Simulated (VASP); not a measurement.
# InAs in VASP: further runs

InAs is run at these levels: PBE+D3(BJ); tasks: single point.

Program: VASP 6.6.1. These are calculated values, not measurements. Logs are shortened: lines on timing, memory, paths and dates and some standing lists are left out, and cuts for length are marked.

### Step 1. The cell of the first run

The cell holds a slab with vacuum, 4 atoms: a = 4.335 Å, b = 4.335 Å, c = 18.839 Å, α = 90.00°, β = 90.00°, γ = 120.00°.

### Step 2. Single point, PBE+D3(BJ) (layers slid over each other, then relaxed in part)

INCAR

```
ALGO = Normal
DIPOL = 0.5 0.5 0.354
EDIFF = 1E-6
ENCUT = 400
GGA = PE
GGA_COMPAT = F
IDIPOL = 3
ISIF = 2
ISMEAR = 0
IVDW = 12
LASPH = T
LCHARG = F
LDIPOL = T
LREAL = F
LWAVE = F
NBANDS = 26
NELM = 120
NELMDL = -8
PREC = Accurate
SIGMA = 0.05
```

KPOINTS

```
k-points
0
Gamma
  6 6 1
```

POSCAR

```
InAs
1.0
    4.3353545871      0.0000000000      0.0000000000
   -2.1676772936      3.7545272069      0.0000000000
    0.0000000000      0.0000000000     18.8390631830
In As
2 2
Direct
    0.3333333333      0.6666666667      0.2801205666
    0.6666666667      1.2222222222      0.4632904574
    0.6666666667      0.3333333333      0.2388653807
    0.3333333333      1.5555555556      0.4328490971
```

Potentials or basis: VASP PAW PBE potentials, release 64 (In_d, As).

Launch:

```
$ cat potpaw_PBE.64/In_d/POTCAR potpaw_PBE.64/As/POTCAR > POTCAR
$ mpirun -np 1 vasp_std > vasp.out
```

OUTCAR:

```text
EDIFF = 1E-6
   ENCUT = 400
   GGA = PE
   ISIF = 2
   ISMEAR = 0
   IVDW = 12
   LASPH = T
   LREAL = F
   NELM = 120
   NELMDL = -8
   PREC = Accurate
 IVDW          = 12

 ion  position               nearest neighbor table
   1  0.333  0.667  0.280-   3 2.62   3 2.62   3 2.62   4 2.92
   2  0.667  0.222  0.463-   4 2.57   4 2.57   4 2.57
   3  0.667  0.333  0.239-   1 2.62   1 2.62   1 2.62
   4  0.333  0.556  0.433-   2 2.57   2 2.57   2 2.57   1 2.92

  LATTYP: Found a hexagonal cell.
 ALAT       =     4.3353545871
 C/A-ratio  =     4.3454492140

  Lattice vectors:

 A1 = (   4.3353545871,   0.0000000000,   0.0000000000)
 A2 = (  -2.1676772936,   3.7545272069,   0.0000000000)
 A3 = (   0.0000000000,   0.0000000000,  18.8390631830)

Analysis of symmetry for initial positions (statically):
=====================================================================
 Subroutine PRICEL returns:
 Original cell was already a primitive cell.

 Routine SETGRP: Setting up the symmetry group for a
 hexagonal supercell.

 Subroutine GETGRP returns: Found  1 space group operations
 (whereof  1 operations were pure point group operations)
 out of a pool of 24 trial point group operations.

The static configuration has the point symmetry C_1 .

Analysis of symmetry for dynamics (positions and initial velocities):
=====================================================================
 Subroutine PRICEL returns:
 Original cell was already a primitive cell.

 Routine SETGRP: Setting up the symmetry group for a
 hexagonal supercell.

 Subroutine GETGRP returns: Found  1 space group operations
 (whereof  1 operations were pure point group operations)
 out of a pool of 24 trial point group operations.

The dynamic configuration has the point symmetry C_1 .

 Subroutine INISYM returns: Found  1 space group operations
 (whereof  1 operations are pure point group operations),
 and found     1 'primitive' translations

----------------------------------------------------------------------------------------

                                     Primitive cell

  volume of cell :     306.6473

  direct lattice vectors                    reciprocal lattice vectors
     4.335354587  0.000000000  0.000000000     0.230661640  0.133172560  0.000000000
    -2.167677294  3.754527207  0.000000000     0.000000000  0.266345120  0.000000000
     0.000000000  0.000000000 18.839063183     0.000000000  0.000000000  0.053081196

  length of vectors
     4.335354587  4.335354587 18.839063183     0.266345120  0.266345120  0.053081196

  position of ions in fractional coordinates (direct lattice)
     0.333333333  0.666666667  0.280120567
     0.666666667  0.222222222  0.463290457
     0.666666667  0.333333333  0.238865381
     0.333333333  0.555555556  0.432849097

  ion indices of the primitive-cell ions
   primitive index   ion index
                 1           1
                 2           2
                 3           3
                 4           4

----------------------------------------------------------------------------------------

 KPOINTS: k-points

Automatic generation of k-mesh.
 Grid dimensions read from file:
 generate k-points for:    6    6    1

 Generating k-lattice:

  Cartesian coordinates                     Fractional coordinates (reciprocal lattice)
     0.038443607  0.022195427  0.000000000     0.166666667  0.000000000  0.000000000
     0.000000000  0.044390853  0.000000000     0.000000000  0.166666667  0.000000000
     0.000000000  0.000000000  0.053081196     0.000000000  0.000000000  1.000000000

  Length of vectors
     0.044390853  0.044390853  0.053081196

  Shift w.r.t. Gamma in fractional coordinates (k-lattice)
     0.000000000  0.000000000  0.000000000

 Subroutine IBZKPT returns following result:
 ===========================================

 Found     20 irreducible k-points:

 Following reciprocal coordinates:
            Coordinates               Weight
  0.000000  0.000000  0.000000      1.000000
  0.166667  0.000000  0.000000      2.000000
  0.000000  0.166667  0.000000      2.000000
 -0.166667  0.166667  0.000000      2.000000
  0.333333  0.000000  0.000000      2.000000
  0.000000  0.333333  0.000000      2.000000
[... 12 lines left out ...]
  0.500000 -0.166667  0.000000      2.000000
  0.333333  0.333333  0.000000      2.000000
   k-points           NKPTS =     20   k-points in BZ     NKDIM =     20   number of bands    NBANDS=     26
   number of dos      NEDOS =    301   number of ions     NIONS =      4
   total plane-waves  NPLWV =  98784
   dimension x,y,z NGX =    28 NGY =   28 NGZ =  126
   dimension x,y,z NGXF=    56 NGYF=   56 NGZF=  252
   ions per type =               2   2
   NGX,Y,Z   is equivalent  to a cutoff of  10.74, 10.74, 11.12 a.u.
   NGXF,Y,Z  is equivalent  to a cutoff of  21.47, 21.47, 22.24 a.u.
 SYSTEM =  unknown system
   PREC   = accura    normal or accurate (medium, high low for compatibility)
   ISTART =      0    job   : 0-new  1-cont  2-samecut
   ICHARG =      2    charge: 1-file 2-atom 10-const
   ISPIN  =      1    spin polarized calculation?
   LNONCOLLINEAR =      F non collinear calculations
   LSORBIT =      F    spin-orbit coupling
   LASPH  =      T    aspherical Exc in radial PAW
   ENCUT  =  400.0 eV  29.40 Ry    5.42 a.u.   7.07  7.07 30.72*2*pi/ulx,y,z
   NELM   =    120;   NELMIN=  2; NELMDL= -8     # of ELM steps
   EDIFF  = 0.1E-05   stopping-criterion for ELM
   LREAL  =      F    real-space projection
   EDIFFG = 0.1E-04   stopping-criterion for IOM
   NSW    =      0    number of steps for IOM
   IBRION =     -1    ionic relax: 0-MD 1-quasi-New 2-CG
   NFREE  =      0    steps in history (QN), initial steepest desc. (CG)
   ISIF   =      2    stress and relaxation
   ISYM   =      2    0-nonsym 1-usesym 2-fastsym
   POTIM  = 0.5000    time-step for ionic-motion
   TEBEG  =    0.0;   TEEND  =   0.0 temperature during run
   PSTRESS=    0.0 pullay stress
   NELECT =      36.0000    total number of electrons
   NUPDOWN=      -1.0000    fix difference up-down
   EMIN   =  10.00;   EMAX   =-10.00  energy-range for DOS
   EFERMI =   0.00;   METHOD = LEGACY
   ISMEAR =     0;   SIGMA  =   0.05  broadening in eV -4-tet -1-fermi 0-gaus
   EFERMI_NEDOS =   21; number of points for ismear=-14 and -15
   IALGO  =     38    algorithm
   IMIX   =      4    mixing-type and parameters
     AMIX     =   0.40;   BMIX     =  1.00
     AMIX_MAG =   1.60;   BMIX_MAG =  1.00
  volume/ion in A,a.u.               =      76.66       517.34
  Fermi-wavevector in a.u.,A,eV,Ry     =   0.801609  1.514821  8.742791  0.642577
  Thomas-Fermi vector in A             =   1.909129
   LORBIT       =      0    0 simple, 1 ext, 2 COOP (PROOUT), +10 PAW based schemes
   GGA     = PE    functional components
   LHFCALC =     F    Hartree Fock is set to
   AEXX    =    0.0000 exact exchange contribution
   IVDW    =    12    specifies the selected vdW correction
   LEPSILON=     F    determine dielectric tensor
   LRPA    =     F    only Hartree local field effects (RPA)
 non-spin polarized calculation
 Gauss-broadening in eV      SIGMA  =   0.05
  energy-cutoff  :      400.00
  volume of cell :      306.65
 maximum number of plane-waves:      5613
   NGX = 15   NGY = 15   NGZ = 61

 number of electron      35.9999986 magnetization

 dipolmoment           0.000000      0.000000     -0.195717 electrons x Angstroem

 Free energy of the ion-electron system (eV)
  ---------------------------------------------------
  ext. energy  EPLUGINS =         0.00000000
  ---------------------------------------------------
  free energy    TOTEN  =       -13.98107906 eV

  energy without entropy =      -13.97943994  energy(sigma->0) =      -13.98025950

 E-fermi :  -1.1197     XC(G=0):  -4.0139

 val. band max:       -1.1215489042   @ k =   0.0000   0.0000   0.0000
 cond. band min:      -1.1164809657   @ k =   0.0000   0.0000   0.0000
 fundamental gap:      0.0050679385
 Fermi energy:        -1.1196663657

 k-point     1 :       0.0000    0.0000    0.0000
  band No.  band energies     occupation
      1     -16.5241      2.00000
      2     -16.4114      2.00000
      3     -16.4051      2.00000
      4     -16.3278      2.00000
      5     -16.3173      2.00000
      6     -15.2797      2.00000
[... 18 lines left out ...]
     25       3.5771      0.00000
     26       3.7574      0.00000

 k-point     2 :       0.1667    0.0000    0.0000
  band No.  band energies     occupation
      1     -16.5234      2.00000
      2     -16.4139      2.00000
      3     -16.3981      2.00000
      4     -16.3284      2.00000
      5     -16.3151      2.00000
      6     -15.2754      2.00000
[... 18 lines left out ...]
     25       3.5052      0.00000
     26       3.9490      0.00000

 k-point     3 :       0.0000    0.1667    0.0000
  band No.  band energies     occupation
      1     -16.5248      2.00000
      2     -16.4142      2.00000
      3     -16.3964      2.00000
      4     -16.3248      2.00000
      5     -16.3188      2.00000
      6     -15.2758      2.00000
[... 18 lines left out ...]
     25       3.2937      0.00000
     26       4.0690      0.00000

 k-point     4 :      -0.1667    0.1667    0.0000
  band No.  band energies     occupation
      1     -16.5220      2.00000
      2     -16.4118      2.00000
      3     -16.4016      2.00000
      4     -16.3313      2.00000
      5     -16.3122      2.00000
      6     -15.2753      2.00000
[... 18 lines left out ...]
     25       3.6246      0.00000
     26       3.8352      0.00000
[... 380 lines left out ...]
      1     -16.5397      2.00000
      2     -16.4078      2.00000
      3     -16.3826      2.00000
      4     -16.3309      2.00000
      5     -16.2983      2.00000
      6     -15.2821      2.00000
[... 18 lines left out ...]
     25       4.4757      0.00000
     26       4.9269      0.00000

 k-point    19 :       0.5000   -0.1667    0.0000
  band No.  band energies     occupation
      1     -16.5355      2.00000
      2     -16.4079      2.00000
      3     -16.3856      2.00000
      4     -16.3356      2.00000
      5     -16.2945      2.00000
      6     -15.2813      2.00000
[... 18 lines left out ...]
     25       4.3631      0.00000
     26       4.9677      0.00000

 k-point    20 :       0.3333    0.3333    0.0000
  band No.  band energies     occupation
      1     -16.5321      2.00000
      2     -16.4077      2.00000
      3     -16.3861      2.00000
      4     -16.3334      2.00000
      5     -16.2976      2.00000
      6     -15.2785      2.00000
[... 18 lines left out ...]
     25       4.7555      0.00000
     26       4.9056      0.00000

------------------------ aborting loop because EDIFF is reached ----------------------------------------

 vacuum level on the upper side and lower side of the slab       (xc-potential included)        -1.063         1.021

 Edisp (eV)   -0.83985

 E8    (eV) :    -0.4054

  FORCE on cell =-STRESS in cart. coord.  units (eV):
  Direction    XX          YY          ZZ          XY          YZ          ZX
  --------------------------------------------------------------------------------------
  -------------------------------------------------------------------------------------
  Total       1.14967     0.73921    -0.02892    -0.09139     0.22617    -0.15330
  in kB       6.00682     3.86223    -0.15113    -0.47751     1.18171    -0.80095
  external pressure =        3.24 kB  Pullay stress =        0.00 kB

 VOLUME and BASIS-vectors are now :
 -----------------------------------------------------------------------------
  energy-cutoff  :      400.00
  volume of cell :      306.65
      direct lattice vectors                 reciprocal lattice vectors
     4.335354587  0.000000000  0.000000000     0.230661640  0.133172560  0.000000000
    -2.167677294  3.754527207  0.000000000     0.000000000  0.266345120  0.000000000
     0.000000000  0.000000000 18.839063183     0.000000000  0.000000000  0.053081196

 POSITION                                       TOTAL-FORCE (eV/Angst)
 -----------------------------------------------------------------------------------
     -0.00000      2.50302      5.27721         0.001226     -0.014590      0.004510
      2.40853      0.83434      8.72796         0.019823      0.009699      0.006540
      2.16768      1.25151      4.50000         0.044064     -0.048601     -0.006125
      0.24085      2.08585      8.15447        -0.065114      0.053492     -0.004925
 -----------------------------------------------------------------------------------
    total drift:                                0.000168     -0.000558      0.002204

  FREE ENERGIE OF THE ION-ELECTRON SYSTEM (eV)
  ---------------------------------------------------
  free  energy   TOTEN  =       -14.8209337566 eV

  energy  without entropy=      -14.8192946410  energy(sigma->0) =      -14.82011420

 vacuum level on the upper side and lower side of the slab         2.189         4.342
```

Run time: 4.5 min. Hardware: 1 thread of Intel Xeon 8481C, shared host; peak memory 0.36 GiB.

What came out:

```yaml
Free_energy: -14.8209 eV
Largest_force: 0.084 eV/Å
Band_gap_on_the_k_mesh: zero (filled and empty bands touch)
Dispersion_energy_per_atom: -0.210 eV
```

Forces in eV/Å, atoms in the order of the input:
```
In   0.001 -0.015  0.005
In   0.020  0.010  0.007
As   0.044 -0.049 -0.006
As  -0.065  0.053 -0.005
```

Caveat: the cell differs from its parent crystal (layers slid over each other, then relaxed in part); spin-orbit coupling is left out, which moves the levels of the heavy elements.

### Step 3. Single point, PBE+D3(BJ) (layers slid over each other, then relaxed in part)

INCAR

```
SYSTEM = InAs
ALGO     = Normal         ! electronic algorithm
DIPOL    = 0.5 0.5 0.346
EDIFF    = 1E-6           ! SCF threshold, eV
ENCUT    = 400            ! plane-wave cutoff, eV
GGA      = PE             ! functional
GGA_COMPAT= .FALSE.      
IDIPOL   = 3            
ISIF     = 2              ! what is computed and relaxed
ISMEAR   = 0              ! smearing method
IVDW     = 12             ! dispersion correction
LASPH    = .TRUE.         ! aspherical terms in the spheres
LCHARG   = .FALSE.        ! write CHGCAR
LDIPOL   = .TRUE.       
LREAL    = .FALSE.        ! projectors in reciprocal space
LWAVE    = .FALSE.        ! write WAVECAR
NBANDS   = 26             ! bands
NELM     = 120            ! most SCF steps
NELMDL   = -8           
PREC     = Accurate       ! precision mode
SIGMA    = 0.05           ! smearing width, eV
```

KPOINTS

```
k-points
0
G
  6 6 1
  0 0 0
```

POSCAR

```
InAs
1.0
    4.3353545871      0.0000000000      0.0000000000
   -2.1676772936      3.7545272069      0.0000000000
    0.0000000000      0.0000000000     18.8390631830
In As
2 2
Direct
    0.3333333333      0.6666666667      0.2836066678
    0.7777777778      0.7777777778      0.4590411037
    0.6666666667      0.3333333333      0.2388653807
    0.4444444444      1.1111111111      0.4025182000
```

Potentials or basis: VASP PAW PBE potentials, release 64 (In_d, As).

Launch:

```
$ cat potpaw_PBE.64/In_d/POTCAR potpaw_PBE.64/As/POTCAR > POTCAR
$ mpirun -np 1 vasp_std > vasp.out
```

Run time: 2.8 min. Hardware: 1 thread of Intel Xeon Platinum 8375C at 2.90GHz (Ice Lake), shared host; peak memory 0.36 GiB.

It converged, with:

| Quantity | Value |
| --- | --- |
| Free energy | -14.6780 eV |
| Largest force | 0.336 eV/Å |
| Band gap on the k mesh | zero (bands 18 and 19 overlap by 0.14 eV) |
| Dispersion energy per atom | -0.221 eV |

Forces in eV/Å, atoms in the order of the input:
```
In  -0.107 -0.211  0.001
In   0.131  0.243  0.009
As   0.119  0.273 -0.006
As  -0.143 -0.304 -0.004
```

Levels at points of the mesh, in eV from the Fermi level:
| k point | band 14 | band 15 | band 16 | band 17 | band 18 | band 19 | band 20 | band 21 | band 22 | band 23 |
| --- | --- | --- | --- | --- | --- | --- | --- | --- | --- | --- |
| (0.00, 0.00, 0.00) | -2.29 | -1.18 | -0.74 | -0.54 | -0.33 | 0.52 | 1.13 | 1.83 | 3.73 | 3.85 |
| (0.50, 0.00, 0.00) | -5.10 | -2.73 | -2.15 | -1.40 | -0.23 | -0.14 | 0.99 | 2.45 | 3.77 | 4.47 |
| (0.00, 0.50, 0.00) | -5.10 | -2.37 | -2.07 | -1.55 | -1.19 | 1.00 | 1.51 | 1.94 | 3.21 | 4.82 |
| (0.50, 0.50, 0.00) | -4.89 | -2.81 | -1.91 | -1.66 | -0.68 | 0.35 | 1.66 | 2.45 | 2.95 | 4.57 |

Caveat: the cell differs from its parent crystal (layers slid over each other, then relaxed in part); spin-orbit coupling is left out, which moves the levels of the heavy elements.

The gap in the log of VASP goes by the Fermi energy; the results here count the filled bands.